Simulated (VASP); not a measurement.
A run of VASP 6.6.1 is set up as follows.

File INCAR:

```
SYSTEM = CdHg2Se3
  PREC = Accurate
  ENCUT = 500
  EDIFF = 1E-6
  ISMEAR = -1
  SIGMA = 0.15
  LREAL = .False.
  LASPH = .True.
  NELM = 120
  ALGO = Normal
  ISIF = 2
  LWAVE = .False.
  LCHARG = .False.
  GGA = PE
  NBANDS = 36
  GGA_COMPAT = .False.
```

The input KPOINTS:

```
regular mesh
0
Gamma
  12 12 4
  0 0 0
```

POSCAR

```
CdHg2Se3
1.0
    4.4150780944      0.0000000289      0.0000000000
   -2.2075390722      3.8235697750      0.0000000000
    0.0000000000      0.0000000000     10.7959531412
Cd Hg Se
1 2 3
Direct
    0.0000000000      0.0000000000      0.0009224213
    0.6666666667      0.3333333333      0.6675835660
    0.3333333333      0.6666666667      0.3322312966
    0.0000000000      0.0000000000      0.7516649292
    0.6666666667      0.3333333333      0.4168026975
    0.3333333333      0.6666666667      0.0807950894
```

Potentials or basis: VASP PAW PBE potentials, release 64 (Cd, Hg, Se).

The run is started by

```console
$ cat potpaw_PBE.64/Cd/POTCAR potpaw_PBE.64/Hg/POTCAR potpaw_PBE.64/Se/POTCAR > POTCAR
$ mpirun -np 1 vasp_std > vasp.out
```

Question: Estimate the band gap on the k mesh.

Answer: Zero (filled and empty bands touch).

Question: Predict the pressure.

Answer: 0.2 GPa.

Caveat: semilocal functionals underestimate gaps, and a narrow one can read as zero; spin-orbit coupling is left out, which moves the levels of the heavy elements.

Cost: the PBE single point behind this (6 atoms in its input) took 7.4 min (wall time) on one MPI rank of virtual AMD Turin. The host was shared, so the time is rough.
